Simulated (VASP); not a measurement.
# BaRu3 (Pm-3m) in VASP: single point with PBEsol

Aim: the single point of BaRu3 with PBEsol.

All numbers are computed with VASP 6.6.1; they aren't measurements. Logs are shortened: lines on timing, memory, paths and dates and some standing lists are left out, and cuts for length are marked.

### 1 The cell of the first run

The structure is cubic, space group Pm-3m (No. 221). Conventional cell: a = 4.157 Å, b = 4.157 Å, c = 4.157 Å, α = 90.00°, β = 90.00°, γ = 90.00°. Within 3.9 Å of Ba (site symmetry m-3m) lie 12 Ru at 2.94 Å. Ru (site symmetry 4/mmm) has 4 Ba at 2.94 Å and 8 Ru at 2.94 Å within 3.9 Å.

### 2 Single point, PBEsol (17.96 Å³/atom)

The input, INCAR:

```
PREC     = Accurate       # precision mode
ENCUT    = 560            # plane-wave cutoff, eV
EDIFF    = 1E-6           # SCF threshold, eV
ISMEAR   = 0              # smearing method
SIGMA    = 0.05           # smearing width, eV
LREAL    = False          # projectors in reciprocal space
LASPH    = True           # aspherical terms in the spheres
NELM     = 120            # most SCF steps
ALGO     = Normal         # electronic algorithm
ISIF     = 2              # what is computed and relaxed
LWAVE    = False          # write WAVECAR
LCHARG   = False          # write CHGCAR
GGA      = PS             # functional
NBANDS   = 37             # bands
GGA_COMPAT= False
```

The input, KPOINTS:

```
Automatic mesh
0
Gamma
  8 8 8
```

The input, POSCAR:

```
BaRu3
1.0
    4.1570625373      0.0000000000      0.0000000000
    0.0000000000      4.1570625373      0.0000000000
    0.0000000000      0.0000000000      4.1570625373
Ba Ru
1 3
Direct
    0.0000000000      0.0000000000      0.0000000000
    0.0000000000      0.5000000000      0.5000000000
    0.5000000000      0.5000000000      0.0000000000
    0.5000000000      0.0000000000      0.5000000000
```

Potentials or basis: VASP PAW PBE potentials, release 64 (Ba_sv, Ru_sv).

Launch:

```sh
cat potpaw_PBE.64/Ba_sv/POTCAR potpaw_PBE.64/Ru_sv/POTCAR > POTCAR
mpirun -np 1 vasp_std > vasp.out
```

OUTCAR:

```text
PREC = Accurate
   ENCUT = 560
   EDIFF = 1E-6
   ISMEAR = 0
   LREAL = False
   LASPH = True
   NELM = 120
   ISIF = 2
   GGA = PS

 ion  position               nearest neighbor table
   1  0.000  0.000  0.000-   2 2.94   3 2.94   4 2.94   2 2.94   4 2.94   2 2.94   3 2.94   2 2.94
                             3 2.94   4 2.94   4 2.94   3 2.94
   2  0.000  0.500  0.500-   1 2.94   1 2.94   1 2.94   1 2.94
   3  0.500  0.500  0.000-   1 2.94   1 2.94   1 2.94   1 2.94
   4  0.500  0.000  0.500-   1 2.94   1 2.94   1 2.94   1 2.94

  LATTYP: Found a simple cubic cell.
 ALAT       =     4.1570625373

  Lattice vectors:

 A1 = (   4.1570625373,   0.0000000000,   0.0000000000)
 A2 = (   0.0000000000,   4.1570625373,   0.0000000000)
 A3 = (   0.0000000000,   0.0000000000,   4.1570625373)

Analysis of symmetry for initial positions (statically):
=====================================================================
 Subroutine PRICEL returns:
 Original cell was already a primitive cell.

 Routine SETGRP: Setting up the symmetry group for a
 simple cubic supercell.

 Subroutine GETGRP returns: Found 48 space group operations
 (whereof 48 operations were pure point group operations)
 out of a pool of 48 trial point group operations.

The static configuration has the point symmetry O_h .

Analysis of symmetry for dynamics (positions and initial velocities):
=====================================================================
 Subroutine PRICEL returns:
 Original cell was already a primitive cell.

 Routine SETGRP: Setting up the symmetry group for a
 simple cubic supercell.

 Subroutine GETGRP returns: Found 48 space group operations
 (whereof 48 operations were pure point group operations)
 out of a pool of 48 trial point group operations.

The dynamic configuration has the point symmetry O_h .

 Subroutine INISYM returns: Found 48 space group operations
 (whereof 48 operations are pure point group operations),
 and found     1 'primitive' translations

----------------------------------------------------------------------------------------

                                     Primitive cell

  volume of cell :      71.8389

  direct lattice vectors                    reciprocal lattice vectors
     4.157062537  0.000000000  0.000000000     0.240554476  0.000000000  0.000000000
     0.000000000  4.157062537  0.000000000     0.000000000  0.240554476  0.000000000
     0.000000000  0.000000000  4.157062537     0.000000000  0.000000000  0.240554476

  length of vectors
     4.157062537  4.157062537  4.157062537     0.240554476  0.240554476  0.240554476

  position of ions in fractional coordinates (direct lattice)
     0.000000000  0.000000000  0.000000000
     0.000000000  0.500000000  0.500000000
     0.500000000  0.500000000  0.000000000
     0.500000000  0.000000000  0.500000000

  ion indices of the primitive-cell ions
   primitive index   ion index
                 1           1
                 2           2
                 3           3
                 4           4

----------------------------------------------------------------------------------------

 KPOINTS: Automatic mesh

Automatic generation of k-mesh.
 Grid dimensions read from file:
 generate k-points for:    8    8    8

 Generating k-lattice:

  Cartesian coordinates                     Fractional coordinates (reciprocal lattice)
     0.030069309  0.000000000  0.000000000     0.125000000  0.000000000  0.000000000
     0.000000000  0.030069309  0.000000000     0.000000000  0.125000000  0.000000000
     0.000000000  0.000000000  0.030069309     0.000000000  0.000000000  0.125000000

  Length of vectors
     0.030069309  0.030069309  0.030069309

  Shift w.r.t. Gamma in fractional coordinates (k-lattice)
     0.000000000  0.000000000  0.000000000

 Subroutine IBZKPT returns following result:
 ===========================================

 Found     35 irreducible k-points:

 Following reciprocal coordinates:
            Coordinates               Weight
  0.000000  0.000000  0.000000      1.000000
  0.125000  0.000000  0.000000      6.000000
  0.250000  0.000000  0.000000      6.000000
  0.375000  0.000000  0.000000      6.000000
  0.500000  0.000000  0.000000      3.000000
  0.125000  0.125000  0.000000     12.000000
[... 16 lines left out ...]
  0.375000  0.375000  0.125000     24.000000
  0.500000  0.375000  0.125000     24.000000
 [... further k-points ...]
   k-points           NKPTS =     35   k-points in BZ     NKDIM =     35   number of bands    NBANDS=     37
   number of dos      NEDOS =    301   number of ions     NIONS =      4
   total plane-waves  NPLWV =  32768
   dimension x,y,z NGX =    32 NGY =   32 NGZ =   32
   dimension x,y,z NGXF=    64 NGYF=   64 NGZF=   64
   ions per type =               1   3
   NGX,Y,Z   is equivalent  to a cutoff of  12.80, 12.80, 12.80 a.u.
   NGXF,Y,Z  is equivalent  to a cutoff of  25.59, 25.59, 25.59 a.u.
 SYSTEM =  unknown system
   PREC   = accura    normal or accurate (medium, high low for compatibility)
   ISTART =      0    job   : 0-new  1-cont  2-samecut
   ICHARG =      2    charge: 1-file 2-atom 10-const
   ISPIN  =      1    spin polarized calculation?
   LNONCOLLINEAR =      F non collinear calculations
   LSORBIT =      F    spin-orbit coupling
   LASPH  =      T    aspherical Exc in radial PAW
   ENCUT  =  560.0 eV  41.16 Ry    6.42 a.u.   8.02  8.02  8.02*2*pi/ulx,y,z
   NELM   =    120;   NELMIN=  2; NELMDL= -5     # of ELM steps
   EDIFF  = 0.1E-05   stopping-criterion for ELM
   LREAL  =      F    real-space projection
   EDIFFG = 0.1E-04   stopping-criterion for IOM
   NSW    =      0    number of steps for IOM
   IBRION =     -1    ionic relax: 0-MD 1-quasi-New 2-CG
   NFREE  =      0    steps in history (QN), initial steepest desc. (CG)
   ISIF   =      2    stress and relaxation
   ISYM   =      2    0-nonsym 1-usesym 2-fastsym
   POTIM  = 0.5000    time-step for ionic-motion
   TEBEG  =    0.0;   TEEND  =   0.0 temperature during run
   PSTRESS=    0.0 pullay stress
   NELECT =      58.0000    total number of electrons
   NUPDOWN=      -1.0000    fix difference up-down
   EMIN   =  10.00;   EMAX   =-10.00  energy-range for DOS
   EFERMI =   0.00;   METHOD = LEGACY
   ISMEAR =     0;   SIGMA  =   0.05  broadening in eV -4-tet -1-fermi 0-gaus
   EFERMI_NEDOS =   21; number of points for ismear=-14 and -15
   IALGO  =     38    algorithm
   IMIX   =      4    mixing-type and parameters
     AMIX     =   0.40;   BMIX     =  1.00
     AMIX_MAG =   1.60;   BMIX_MAG =  1.00
  volume/ion in A,a.u.               =      17.96       121.20
  Fermi-wavevector in a.u.,A,eV,Ry     =   1.524395  2.880689 31.616961  2.323781
  Thomas-Fermi vector in A             =   2.632708
   LORBIT       =      0    0 simple, 1 ext, 2 COOP (PROOUT), +10 PAW based schemes
   GGA     = PS    functional components
   LHFCALC =     F    Hartree Fock is set to
   AEXX    =    0.0000 exact exchange contribution
   IVDW    =     0    specifies the selected vdW correction
   LEPSILON=     F    determine dielectric tensor
   LRPA    =     F    only Hartree local field effects (RPA)
 non-spin polarized calculation
 Gauss-broadening in eV      SIGMA  =   0.05
  energy-cutoff  :      560.00
  volume of cell :       71.84
 maximum number of plane-waves:      2192
   NGX = 17   NGY = 17   NGZ = 17

 number of electron      57.9999988 magnetization

 Free energy of the ion-electron system (eV)
  ---------------------------------------------------
  ext. energy  EPLUGINS =         0.00000000
  ---------------------------------------------------
  free energy    TOTEN  =       -27.05080045 eV

  energy without entropy =      -27.03396515  energy(sigma->0) =      -27.04238280

 E-fermi :   9.3620     XC(G=0): -12.6934

 val. band max:        9.3575961794   @ k =   0.3750   0.3750   0.1250
 cond. band min:       9.3631866852   @ k =   0.5000   0.3750   0.3750
 fundamental gap:      0.0055905059
 Fermi energy:         9.3619714169

 k-point     1 :       0.0000    0.0000    0.0000
  band No.  band energies     occupation
      1     -62.5332      2.00000
      2     -62.4770      2.00000
      3     -62.4770      2.00000
      4     -32.7225      2.00000
      5     -32.7225      2.00000
      6     -32.7225      2.00000
[... 29 lines left out ...]
     36      15.1951      0.00000
     37      15.1951      0.00000

 k-point     2 :       0.1250    0.0000    0.0000
  band No.  band energies     occupation
      1     -62.5313      2.00000
      2     -62.4789      2.00000
      3     -62.4770      2.00000
      4     -32.7169      2.00000
      5     -32.7169      2.00000
      6     -32.7131      2.00000
[... 29 lines left out ...]
     36      15.0495      0.00000
     37      15.9538      0.00000

 k-point     3 :       0.2500    0.0000    0.0000
  band No.  band energies     occupation
      1     -62.5261      2.00000
      2     -62.4842      2.00000
      3     -62.4770      2.00000
      4     -32.7023      2.00000
      5     -32.7023      2.00000
      6     -32.6864      2.00000
[... 29 lines left out ...]
     36      14.6855      0.00000
     37      16.4594      0.00000

 k-point     4 :       0.3750    0.0000    0.0000
  band No.  band energies     occupation
      1     -62.5189      2.00000
      2     -62.4913      2.00000
      3     -62.4769      2.00000
      4     -32.6856      2.00000
      5     -32.6856      2.00000
      6     -32.6495      2.00000
[... 29 lines left out ...]
     36      14.3279      0.00000
     37      16.5080      0.00000
[... 683 lines left out ...]
      1     -62.5078      2.00000
      2     -62.4956      2.00000
      3     -62.4834      2.00000
      4     -32.7504      2.00000
      5     -32.6238      2.00000
      6     -32.5887      2.00000
[... 29 lines left out ...]
     36      14.0815      0.00000
     37      15.2049      0.00000

 k-point    23 :       0.3750    0.3750    0.1250
  band No.  band energies     occupation
      1     -62.5064      2.00000
      2     -62.4929      2.00000
      3     -62.4875      2.00000
      4     -32.7649      2.00000
      5     -32.6165      2.00000
      6     -32.6016      2.00000
[... 29 lines left out ...]
     36      14.4437      0.00000
     37      14.5195      0.00000

 k-point    24 :       0.5000    0.3750    0.1250
  band No.  band energies     occupation
      1     -62.5022      2.00000
      2     -62.4956      2.00000
      3     -62.4890      2.00000
      4     -32.7693      2.00000
      5     -32.6156      2.00000
      6     -32.6044      2.00000
[... 29 lines left out ...]
     36      14.4287      0.00000
     37      14.6071      0.00000

 [... further k-points ...]
[... 5 lines left out ...]
  --------------------------------------------------------------------------------------
  -------------------------------------------------------------------------------------
  Total       -1.4348769     -1.4348769     -1.4348769      0.0000000      0.0000000     -0.0000000
  in kB      -32.0011465    -32.0011465    -32.0011465      0.0000000      0.0000000     -0.0000000
  external PRESSURE =     -32.0011465 kB  Pullay stress =       0.0000000 kB

 VOLUME and BASIS-vectors are now :
 -----------------------------------------------------------------------------
  energy-cutoff  :      560.00
  volume of cell :       71.84
      direct lattice vectors                 reciprocal lattice vectors
     4.157062537  0.000000000  0.000000000     0.240554476  0.000000000  0.000000000
     0.000000000  4.157062537  0.000000000     0.000000000  0.240554476  0.000000000
     0.000000000  0.000000000  4.157062537     0.000000000  0.000000000  0.240554476

 POSITION                                       TOTAL-FORCE (eV/Angst)
 -----------------------------------------------------------------------------------
      0.00000      0.00000      0.00000         0.000000      0.000000      0.000000
      0.00000      2.07853      2.07853         0.000000      0.000000      0.000000
      2.07853      2.07853      0.00000         0.000000      0.000000      0.000000
      2.07853      0.00000      2.07853         0.000000      0.000000      0.000000
 -----------------------------------------------------------------------------------
    total drift:                                0.000000     -0.000000     -0.000000

  FREE ENERGIE OF THE ION-ELECTRON SYSTEM (eV)
  ---------------------------------------------------
  free  energy   TOTEN  =       -27.0508004479 eV

  energy  without entropy=      -27.0339651544  energy(sigma->0) =      -27.04238280
```

It took 75 s on 1 thread of Intel Xeon Platinum 8488C (Sapphire Rapids), shared host; peak memory 0.22 GiB.

Results:

- Free energy: -27.0508 eV
- Pressure: -3.2 GPa
- Band gap on the k mesh: zero (bands 29 and 30 overlap by 1.48 eV)

Caveat: the cell stands under tension; the PAW data sets were made with another functional, which shifts forces and pressure a little; spin-orbit coupling is left out, which moves the levels of the heavy elements.
